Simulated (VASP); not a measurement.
Here is a VASP 6.6.1 calculation.

The input INCAR:

```
SYSTEM = AlP
PREC = Accurate
ENCUT = 500
EDIFF = 1E-6
ISMEAR = 0
SIGMA = 0.01
LREAL = .False.
LASPH = .True.
NELM = 120
ALGO = Normal
ISIF = 2
LWAVE = .False.
LCHARG = .False.
GGA = PE
NBANDS = 11
GGA_COMPAT = .False.
```

KPOINTS

```
Automatic mesh
0
Gamma
  4 4 4
  0 0 0
```

The input POSCAR:

```
AlP
1.0
   -0.0273925721      2.7392572096      2.7392572096
    2.7392572096     -0.0273925721      2.7392572096
    2.7392572096      2.7392572096     -0.0273925721
Al P
1 1
Direct
   -0.0006988778     -0.0006988778     -0.0006988778
    0.2506988778      0.2506988778      0.2506988778
```

Potentials or basis: VASP PAW PBE potentials, release 64 (Al, P).

Launch:

```console
$ cat potpaw_PBE.64/Al/POTCAR potpaw_PBE.64/P/POTCAR > POTCAR
$ mpirun -np 1 vasp_std > vasp.out
```

Q: Predict the pressure.

A: 0.4 GPa.

Q: Predict the band gap on the k mesh.

A: 1.52 eV (least direct gap 2.99 eV).

Stress tensor (GPa, compression positive):
```
0.36 0.62 0.62
0.62 0.36 0.62
0.62 0.62 0.36
```

Caveat: the k points lie up to 0.49 Å⁻¹ apart; the cell differs from its parent crystal (epitaxial 111 strain +1.0%). A k mesh can miss the band edges.

The PBE single point behind this (2 atoms in its input) took 5.8 s on one MPI rank of Intel Xeon Platinum 8375C (Ice Lake). The host was shared with other jobs.
